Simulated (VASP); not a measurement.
CaO:

```
Ca O
1.0
     1.65048   -2.91637   -0.01462
    -5.10509   -3.00508   -0.08047
    -0.03166    1.89660   -5.83537
Ca O
4 4
Direct
  0.07514 0.70748 0.22415
  0.64062 0.21568 0.25277
  0.39578 0.77891 0.75377
  0.86322 0.29745 0.75775
  0.48846 0.50032 0.00639
  0.00967 0.00078 0.00676
  0.77692 0.91621 0.49816
  0.25018 0.41649 0.50025
```

| Property | Result |
| --- | --- |
| Program | VASP 6.6.1 |
| Task | relaxation of cell and atoms |
| Functional | PBE |
| Potentials or basis | VASP PAW PBE potentials, release 64 (Ca_sv, O) |
| Cutoff | 600 eV |
| k mesh | 4 × 2 × 4 |
| Occupations | gaussian, width 0.1 eV |
| Spin | no spin polarisation |

At the start: pressure -1.4 GPa; volume 14.53 Å³/atom.

**Question.** Where does the relaxation end?

**Answer.** Over 12 steps the energy falls by 31.0 meV/atom and the volume is 14.21 Å³/atom (-2.2 %); space group P1 (No. 1, to 0.1 Å) before, R3m (No. 160, to 0.1 Å).

The path:
```
step  energy change (eV)  largest force (eV/Å)  pressure (GPa)  volume (Å³)
   1              0.0000                1.2957           -1.35       116.21
   2             -0.1645                0.5418           -0.05       114.15
   3             -0.1782                0.4916            0.56       113.36
   4             -0.2109                0.3046           -0.04       113.88
   5             -0.2220                0.2611           -0.57       114.40
   6             -0.2379                0.1453            0.13       113.58
   7             -0.2397                0.1421            0.50       113.20
   8             -0.2463                0.0700           -0.09       113.83
   9             -0.2464                0.0840           -0.20       113.93
  10             -0.2477                0.0507            0.08       113.59
  11             -0.2477                0.0471            0.15       113.53
  12             -0.2482                0.0180            0.00       113.69
```

Final structure:
```cif
data_structure
_symmetry_space_group_name_H-M 'P 1'
_symmetry_Int_Tables_number 1
_cell_length_a 3.3540
_cell_length_b 5.8092
_cell_length_c 6.1442
_cell_angle_alpha 99.025
_cell_angle_beta 105.725
_cell_angle_gamma 89.986
_cell_volume 113.69
loop_
_atom_site_label
_atom_site_type_symbol
_atom_site_fract_x
_atom_site_fract_y
_atom_site_fract_z
_atom_site_occupancy
Ca1 Ca 0.12269 0.70772 0.24630 1
Ca2 Ca 0.62193 0.20765 0.24699 1
Ca3 Ca 0.37845 0.79270 0.75484 1
Ca4 Ca 0.87905 0.29268 0.75568 1
O1 O 0.50182 0.50025 0.00316 1
O2 O 0.00163 0.00024 0.00307 1
O3 O 0.74659 0.91593 0.49467 1
O4 O 0.24784 0.41617 0.49528 1
```

Caveat: the k points lie up to 0.55 Å⁻¹ apart in the final cell.

Cost: the PBE cell relaxation behind this (8 atoms in its input) took 11 min (wall time) on one MPI rank of AMD EPYC 7R13 (Zen 3). Command: `mpirun -np 1 vasp_std > vasp.out`. The host was shared, so the time is rough.
